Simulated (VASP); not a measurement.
Here is a VASP 6.6.1 calculation.

INCAR

```
SYSTEM = Li2S
ALGO     = Normal         ! electronic algorithm
EDIFF    = 1E-6           ! SCF threshold, eV
ENCUT    = 750            ! plane-wave cutoff, eV
GGA      = PE             ! functional
GGA_COMPAT= .FALSE.      
ISIF     = 2              ! what is computed and relaxed
ISMEAR   = -1             ! smearing method
LASPH    = .TRUE.         ! aspherical terms in the spheres
LCHARG   = .FALSE.        ! write CHGCAR
LREAL    = .FALSE.        ! projectors in reciprocal space
LWAVE    = .FALSE.        ! write WAVECAR
NBANDS   = 13             ! bands
NELM     = 120            ! most SCF steps
PREC     = Accurate       ! precision mode
SIGMA    = 0.05           ! smearing width, eV
```

KPOINTS

```
k-points
0
G
  5 5 5
  0 0 0
```

Contents of POSCAR:

```
Li2S
1.0
    0.0000000000      2.8530286369      2.8530286369
    2.8530286369      0.0000000000      2.8530286369
    2.8530286369      2.8530286369      0.0000000000
Li S
2 1
Direct
    0.2500000000      0.2500000000      0.2500000000
    0.7500000000      0.7500000000      0.7500000000
    0.0000000000      0.0000000000      0.0000000000
```

Potentials or basis: VASP PAW PBE potentials, release 64 (Li_sv, S).

Run with:

```console
$ cat potpaw_PBE.64/Li_sv/POTCAR potpaw_PBE.64/S/POTCAR > POTCAR
$ mpirun -np 1 vasp_std > vasp.out
```

Q: What does it give for the pressure?

A: -0.1 GPa.

Q: Predict the band gap on the k mesh.

A: 3.68 eV (least direct gap 4.25 eV).

Caveat: an odd mesh through Γ misses points on the zone boundary, where band edges can lie.

Timing: the PBE single point behind this (3 atoms in its input) took 11 s of wall time on one MPI rank of Intel Xeon Platinum 8259CL (Skylake/Cascade Lake). The host was shared, so the time is rough.
